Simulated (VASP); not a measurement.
Here is a VASP 6.6.1 calculation.

The input INCAR:

```
SYSTEM = La3Hf2O3
PREC = Accurate
ENCUT = 600
EDIFF = 1E-6
ISMEAR = 0
SIGMA = 0.1
LREAL = .FALSE.
LASPH = .TRUE.
NELM = 100
ALGO = Normal
ISIF = 3
LWAVE = .FALSE.
LCHARG = .FALSE.
GGA = PE
IBRION = 2
NSW = 80
EDIFFG = -0.001
```

The input KPOINTS:

```
regular mesh
0
G
  6 6 6
  0 0 0
```

Contents of POSCAR:

```
La3Hf2O3
1.0
    3.4198671303      1.9744612083      4.1321202699
   -3.4198671303      1.9744612083      4.1321202699
    0.0000000000     -3.9489224166      4.1321202699
La Hf O
3 2 3
Direct
    0.5000000000      0.5000000000      0.0000000000
    0.0000000000      0.5000000000      0.5000000000
    0.5000000000      0.0000000000      0.5000000000
    0.1143584587      0.1143584587      0.1143584587
    0.8856415413      0.8856415413      0.8856415413
    0.0000000000      0.0000000000      0.5000000000
    0.5000000000      0.0000000000      0.0000000000
    0.0000000000      0.5000000000      0.0000000000
```

Potentials or basis: VASP PAW PBE potentials, release 64 (La, Hf_pv, O).

Command:

```sh
$ cat potpaw_PBE.64/La/POTCAR potpaw_PBE.64/Hf_pv/POTCAR potpaw_PBE.64/O/POTCAR > POTCAR
$ mpirun -np 1 vasp_std > vasp.out
```

**Question.** What does it give for the relaxed volume?

**Answer.** 20.79 Å³/atom.

**Question.** What does it give for the relaxed cell?

**Answer.** a = 5.704 Å, b = 5.704 Å, c = 5.704 Å, α = 73.49°, β = 73.49°, γ = 73.49°.

**Question.** Predict the band gap on the k mesh.

**Answer.** Zero (an odd number of electrons rules out a gap without spin polarisation).

The path:
```
step  energy change (eV)  largest force (eV/Å)  pressure (GPa)  volume (Å³)
   1              0.0000                0.0622           -0.62       167.41
   2             -0.0004                0.0683            0.56       165.46
   3             -0.0022                0.0053           -0.01       166.38
   4             -0.0022                0.0039           -0.01       166.40
   5             -0.0022                0.0027           -0.02       166.42
   6             -0.0022                0.0043           -0.03       166.39
   7             -0.0022                0.0096           -0.02       166.37
   8             -0.0022                0.0016            0.03       166.29
   9             -0.0022                0.0055            0.02       166.32
  10             -0.0022                0.0069            0.01       166.34
  11             -0.0022                0.0084            0.00       166.35
  12             -0.0022                0.0039            0.00       166.35
  13             -0.0022                0.0026           -0.01       166.35
  14             -0.0022                0.0025            0.00       166.35
  15             -0.0022                0.0013            0.00       166.35
  16             -0.0022                0.0049            0.00       166.35
  17             -0.0022                0.0071           -0.01       166.34
  18             -0.0022                0.0000            0.01       166.34
  19             -0.0022                0.0012            0.00       166.35
  20             -0.0022                0.0031            0.00       166.35
  21             -0.0022                0.0004            0.00       166.35
```

Caveat: spin-orbit coupling is left out, which moves the levels of the heavy elements.

Cost: the PBE cell relaxation behind this (8 atoms in its input) took 46 min of wall time on one MPI rank of Intel Xeon Platinum 8259CL (Skylake/Cascade Lake). The host was shared with other jobs.
